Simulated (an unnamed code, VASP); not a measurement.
**Pd in VASP and in the unnamed code**

```xyz
2
Lattice="0.0000 2.8286 2.8286 2.8286 0.0000 2.8286 2.8286 2.8286 0.0000" Properties=species:S:1:pos:R:3 pbc="T T T"
Pd    0.7072    0.7072    0.7072
Pd    4.9501    4.9501    4.9501
```

Alike in both runs: task single point; functional r2SCAN; k mesh 11 × 11 × 11; occupations fermi-dirac, width 0.05 eV; collinear spin.

|  | VASP | unnamed code |
| --- | --- | --- |
| version | VASP 6.6.1 | unnamed code |
| potentials or method | VASP PAW PBE potentials, release 64 (Pd) | plane waves (500 eV) with PAW, scalar-relativistic |
| plane-wave cutoff (eV) | 520 | 500 |
| valence electrons in the cell | 20 | 36 |

VASP gave:

```
pressure (GPa)                                                : 3.5
net moment per atom (μB)                                      : 0.54
size of the moment on the site where the two differ most (μB) : 0.53
```

Q: Which values does the unnamed code return?

A: Pressure (GPa): 3.6; net moment per atom (μB): 0.52; size of the moment on the site where the two differ most (μB): 0.52.

VASP's potentials were made for PBE, not for r2SCAN. Site moments also hang on the region over which each program counts them. VASP's potentials hold 20 valence electrons a cell and the unnamed code's 36, so a difference there can come from the potentials and not from the codes. The unnamed code's warnings: stability check not made.

Time and hardware:

|  | VASP | unnamed code |
| --- | --- | --- |
| wall time | not given | 42 s |
| run on | 1 core | 1 thread |
| processor | virtual AMD Turin | Intel Xeon Platinum 8259CL (Skylake/Cascade Lake) |
| launch command | `mpirun -np 1 vasp_std > vasp.out` | `dft run input.yaml --threads 1 --pin off --max-ram 3584MiB --backend cpu --events-out ev --progress --plain --runs-dir out` |

Each run was timed once on a host shared with other jobs, which can slow it. A run may also have computed things that aren't shown. The unnamed code was a development build.
